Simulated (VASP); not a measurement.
Here is a VASP 6.6.1 calculation.

The input INCAR:

```
SYSTEM = Li2TaSb2
  PREC = Accurate
  ENCUT = 750
  EDIFF = 1E-6
  ISMEAR = 1
  SIGMA = 0.1
  LREAL = .FALSE.
  LASPH = .TRUE.
  NELM = 120
  ALGO = Normal
  ISIF = 2
  LWAVE = .FALSE.
  LCHARG = .FALSE.
  GGA = PE
  NBANDS = 22
  GGA_COMPAT = .FALSE.
```

KPOINTS

```
regular mesh
0
G
  10 10 6
  0 0 0
```

The input POSCAR:

```
Li2TaSb2
1.0
    3.8788271983      0.0000000000      0.0000000000
    0.0000000000      3.8788271983      0.0000000000
    0.0000000000      0.0000000000      7.2621994792
Li Ta Sb
2 1 2
Direct
    0.5000000000      0.5000000000      0.6568409712
    0.5000000000      0.5000000000      0.3431590288
    0.0000000000      0.0000000000      0.0000000000
    0.0000000000      0.0000000000      0.5000000000
    0.5000000000      0.5000000000      0.0000000000
```

Potentials or basis: VASP PAW PBE potentials, release 64 (Li_sv, Ta_pv, Sb).

The run is started by

```sh
$ cat potpaw_PBE.64/Li_sv/POTCAR potpaw_PBE.64/Ta_pv/POTCAR potpaw_PBE.64/Sb/POTCAR > POTCAR
$ mpirun -np 1 vasp_std > vasp.out
```

(1) What does it give for the pressure?

(2) Predict the band gap on the k mesh.

## Answers

(1) 0.0 GPa.

(2) zero (an odd number of electrons rules out a gap without spin polarisation).

Caveat: spin-orbit coupling is left out, which moves the levels of the heavy elements.

Cost: the PBE single point behind this (5 atoms in its input) took 5.7 min of wall time on one MPI rank of Intel Xeon 8481C. The host was shared with other jobs, which can slow a run.
